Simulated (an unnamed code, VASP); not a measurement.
# Al6CoNi5 in VASP and in the unnamed code

```
Al Co Ni
1.0
     4.07311    0.00000    0.00000
     0.00000    4.07311    0.00000
     0.00000    0.00000    8.70693
Al Co Ni
6 1 5
Direct
  0.00000 0.50000 0.16518
  0.00000 0.50000 0.50000
  0.00000 0.50000 0.83482
  0.50000 0.00000 0.16518
  0.50000 0.00000 0.50000
  0.50000 0.00000 0.83482
  0.00000 0.00000 0.00000
  0.00000 0.00000 0.33101
  0.00000 0.00000 0.66899
  0.50000 0.50000 0.00000
  0.50000 0.50000 0.33354
  0.50000 0.50000 0.66646
```

Alike in both runs: functional PBE; k mesh 10 × 10 × 6; occupations gaussian, width 0.1 eV; no spin polarisation.

The unnamed code relaxed the structure, and its values are those at the end. VASP's run is a single point on that final structure, the one shown.

```csv
,VASP,unnamed code
version,VASP 6.6.1,unnamed code
potentials or method,"VASP PAW PBE potentials, release 64 (Al, Co, Ni)","scalar-relativistic, plane waves, PAW"
plane-wave cutoff (eV),520,420
valence electrons in the cell,77,125
```

|  | VASP | unnamed code | unnamed code less VASP |
| --- | --- | --- | --- |
| gap on the k mesh at the Fermi level (eV) | none | none | - |
| pressure (GPa) | 0.0 | 0.0 | -0.03 |

A gap of «none» marks a metal or a gap that the smearing closes. The functional is the same, so the differences come from potentials, cutoffs and numerics. VASP's potentials hold 77 valence electrons a cell and the unnamed code's 125, so a difference there can come from the potentials and not from the codes.

How long it took:

- unnamed code: 173 s of wall time on 4 threads of an Intel Xeon at 2.7 GHz, started by `dft run input.yaml --threads 4 --pin off --max-ram 8192MiB --backend cpu --events-out ev --progress --plain --runs-dir out`.

Each run was timed once on a host shared with other jobs, which can slow it. The unnamed code's time covers its whole relaxation, of 8 steps. The unnamed code was a development build.
